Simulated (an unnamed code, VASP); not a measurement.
**One calculation of Mg, two programs**

The input POSCAR:

```
Mg
1.0
    3.1887120000     -0.0179460000      0.0035270000
   -1.6098980000      2.7474860000     -0.0047890000
    0.0057260000     -0.0056710000      5.3222950000
Mg
2
Direct
    0.6666666667      0.3333333333      0.7500000000
    0.3333333333      0.6666666667      0.2500000000
```

INCAR.step1

```
SYSTEM = Mg
ALGO     = Normal         ! electronic algorithm
EDIFF    = 1E-4           ! SCF threshold, eV
ENCUT    = 600            ! plane-wave cutoff, eV
GGA      = PE             ! functional
ISMEAR   = -1             ! smearing method
LASPH    = .TRUE.         ! aspherical terms in the spheres
LCHARG   = .FALSE.        ! write CHGCAR
LREAL    = .FALSE.        ! projectors in reciprocal space
LWAVE    = .TRUE.         ! write WAVECAR
NELM     = 60             ! most SCF steps
PREC     = Accurate       ! precision mode
SIGMA    = 0.01           ! smearing width, eV
```

File INCAR.step2:

```
SYSTEM = Mg
ALGO     = Normal         ! electronic algorithm
BPARAM   = 11.95        
CPARAM   = 0.0093       
EDIFF    = 1E-6           ! SCF threshold, eV
EDIFFG   = -0.01          ! ionic threshold
ENCUT    = 600            ! plane-wave cutoff, eV
IBRION   = 2              ! ionic algorithm
ISIF     = 3              ! what is computed and relaxed
ISMEAR   = -1             ! smearing method
ISTART   = 1            
IVDW_NL  = 2            
LASPH    = .TRUE.         ! aspherical terms in the spheres
LCHARG   = .FALSE.        ! write CHGCAR
LMIXTAU  = .TRUE.       
LREAL    = .FALSE.        ! projectors in reciprocal space
LUSE_VDW = .TRUE.       
LWAVE    = .FALSE.        ! write WAVECAR
METAGGA  = R2SCAN         ! meta-GGA
NELM     = 60             ! most SCF steps
NSW      = 60             ! ionic steps
PREC     = Accurate       ! precision mode
SIGMA    = 0.01           ! smearing width, eV
```

File KPOINTS:

```
k-points
0
G
  7 7 4
  0 0 0
```

input.yaml

```yaml
crystal:
  lattice:
    - [3.188712, -0.017946, 0.003527]
    - [-1.609898, 2.747486, -0.004789]
    - [0.005726, -0.005671, 5.322295]
  atoms:
    - { symbol: Mg, position: [0.6666666667, 0.3333333333, 0.75] }
    - { symbol: Mg, position: [0.3333333333, 0.6666666667, 0.25] }
hamiltonian:
  xc: r2scan
  pseudopotentials: { kind: paw, accuracy: standard }
  dispersion: rvv10
kpoints:
  mp_grid: { grid: [7, 7, 4] }
scf:
  occupations: { method: fermi_dirac, width: 0.01 }
output:
  forces: true
  stress: true
relax:
  f_tol: 0.01
  max_steps: 40
  cell: { stress_tol: 0.05 }
basis:
  xc_grid: 1
```

Alike in both runs: task relaxation of cell and atoms; functional r2SCAN; dispersion rVV10; k mesh 7 × 7 × 4; occupations fermi-dirac, width 0.01 eV; no spin polarisation.

```csv
,VASP,unnamed code
version,VASP 6.6.1,unnamed code
potentials or method,"VASP PAW PBE potentials, release 64 (Mg)",SSSP efficiency PAW
plane-wave cutoff (eV),600,408
valence electrons in the cell,4,4
```

|  | VASP | unnamed code | unnamed code less VASP |
| --- | --- | --- | --- |
| relaxed volume (Å³/atom) | 22.51 | 22.62 | +0.103 |
| relaxed length of the cell vector where the two differ most in proportion (Å) | 3.152 | 3.160 | +0.0079 |

VASP's potentials were made for PBE, not for r2SCAN.

Noted on the unnamed code's run: the plane-wave basis is chosen anew once the cell has moved, so the energies of steps on either side of that aren't comparable.

Run times:

|  | VASP | unnamed code |
| --- | --- | --- |
| wall time | not given | 13 s |
| run on | 1 core | 1 thread |
| processor | Intel Xeon 6975P-C (Granite Rapids) | Arm Neoverse V1 |
| launch command | `mpirun -np 1 vasp_std > vasp.out` | `dft run input.yaml --threads 1 --pin off --max-ram 2560MiB --backend cpu --events-out ev --progress --plain --runs-dir out` |

Each run was timed once on a shared host, so it is rough. The unnamed code's time covers its whole relaxation, of 4 steps. The unnamed code was a development build. These times show the scale of the cost.
